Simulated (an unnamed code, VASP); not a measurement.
## Two plane-wave programs on FeO

```
CELL_PARAMETERS angstrom
-1.60210 1.60210 2.08339
1.60210 -1.60210 2.08339
1.60210 1.60210 -2.08339
ATOMIC_POSITIONS crystal
Fe 0.00000 0.00000 0.00000
O 0.50000 0.50000 0.00000
```

Alike in both runs: functional PBE-based screened hybrid with 25 % exact exchange with a share of 0.25 of exact exchange and HFSCREEN = 0.3; k mesh 6 × 6 × 6; occupations fermi-dirac, width 0.05 eV; collinear spin.

|  | VASP | unnamed code |
| --- | --- | --- |
| version | VASP 6.6.1 | unnamed code |
| potentials or method | VASP PAW PBE potentials, release 64 (Fe, O) | unnamed-code PAW |
| plane-wave cutoff (eV) | 520 | 420 |
| valence electrons in the cell | 14 | 22 |
| task | single point | band structure |

```csv
,VASP,unnamed code,unnamed code less VASP
gap on the k mesh at the Fermi level (eV),1.00,0.97,-0.032
least direct gap on the mesh (eV),1.03,0.99,-0.038
pressure (GPa),-4.3,-4.7,-0.39
"traceless stress, the component that is largest in VASP (GPa)",-3.71,-4.00,-0.292
net moment per atom (μB),2.00,2.00,0.000
size of the moment on the site where the two differ most (μB),3.68,3.45,-0.232
```

VASP's potentials were made for PBE, not for PBE-based screened hybrid with 25 % exact exchange. Site moments also hang on the region over which each program counts them. The functional is the same, so the differences come from potentials, cutoffs and numerics. VASP's potentials hold 14 valence electrons a cell and the unnamed code's 22, so a difference there can come from the potentials and not from the codes.

Noted on the unnamed code's run: the magnetic or orbital state may not be the lowest.

Run times:

|  | VASP | unnamed code |
| --- | --- | --- |
| wall time | not given | 92 s |
| run on | 4 cores (one MPI rank each) | 2 threads |
| processor | AMD EPYC 7R13 (Zen 3) | AMD EPYC 7R13 (Zen 3) |
| GPUs | none | 1 NVIDIA H100 GPU |
| launch command | `mpirun -np 4 vasp_std > vasp.out` | not recorded |

Each time is that of a single run on a host shared with other jobs, which can slow it. A run may also have computed things that aren't shown. The unnamed code was a development build.
